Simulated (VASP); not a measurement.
Set up this calculation in VASP 6.6.1, as the native input.

```yaml
Task: single point
Functional: r2SCAN
Dispersion: rVV10
Potentials_or_basis: VASP PAW PBE potentials, release 64 (Ti_sv)
Cutoff: 440 eV
k_mesh: 15 × 15 × 1
Occupations: methfessel-paxton, width 0.1 eV
Spin: no spin polarisation
Dipole_correction: yes
Further_INCAR_settings: ALGO = Normal; EDIFF = 1e-06; NBANDS = 38
```

Ti, a slab with vacuum:

```
Ti
1.0
     2.88932    0.00000    0.00000
    -1.44466    2.50223    0.00000
     0.00000    0.00000   33.17596
Ti
5
Direct
  0.66667 0.33333 0.21100
  0.33333 0.66667 0.27659
  0.66667 0.33333 0.34863
  0.33333 0.66667 0.42106
  0.66667 0.33333 0.48651
```

These files were run (other wordings do the same):

POSCAR

```
Ti
1.0
    2.8893233582      0.0000000000      0.0000000000
   -1.4446616791      2.5022274279      0.0000000000
    0.0000000000      0.0000000000     33.1759595016
Ti
5
Direct
    0.6666666667      0.3333333333      0.2109961582
    0.3333333333      0.6666666667      0.2765850685
    0.6666666667      0.3333333333      0.3486265880
    0.3333333333      0.6666666667      0.4210622601
    0.6666666667      0.3333333333      0.4865147797
```

INCAR.step1

```
ALGO = Normal
DIPOL = 0.5 0.5 0.349
EDIFF = 1E-5
ENCUT = 440
GGA = PE
GGA_COMPAT = False
IDIPOL = 3
ISMEAR = 1
LASPH = True
LCHARG = False
LDIPOL = True
LREAL = False
LWAVE = True
NBANDS = 38
NELM = 120
NELMDL = -8
PREC = Accurate
SIGMA = 0.1
```

INCAR.step2

```
ALGO = Normal
BPARAM = 11.95
CPARAM = 0.0093
DIPOL = 0.5 0.5 0.349
EDIFF = 1E-6
ENCUT = 440
GGA_COMPAT = False
IDIPOL = 3
ISIF = 2
ISMEAR = 1
ISTART = 1
IVDW_NL = 2
LASPH = True
LCHARG = False
LDIPOL = True
LMIXTAU = True
LREAL = False
LUSE_VDW = True
LWAVE = False
METAGGA = R2SCAN
NBANDS = 38
NELM = 120
PREC = Accurate
SIGMA = 0.1
```

KPOINTS

```
k-points
0
Gamma
  15 15 1
```

Potentials or basis: VASP PAW PBE potentials, release 64 (Ti_sv).

Command:

```sh
$ cat potpaw_PBE.64/Ti_sv/POTCAR > POTCAR
$ cp INCAR.step1 INCAR
$ mpirun -np 1 vasp_std > vasp.out
$ cp INCAR.step2 INCAR
$ mpirun -np 1 vasp_std > vasp.out
```

It gave:

```
Largest force          : 0.062 eV/Å
Band gap on the k mesh : zero (bands 30 and 31 overlap by 1.31 eV)
```

Caveat: the PAW data sets were made with another functional, which shifts forces and pressure a little.

Wall time 63 min on 1 thread of Oxide Virtual Turin-like Processor (shared host), peak memory 0.71 GiB.
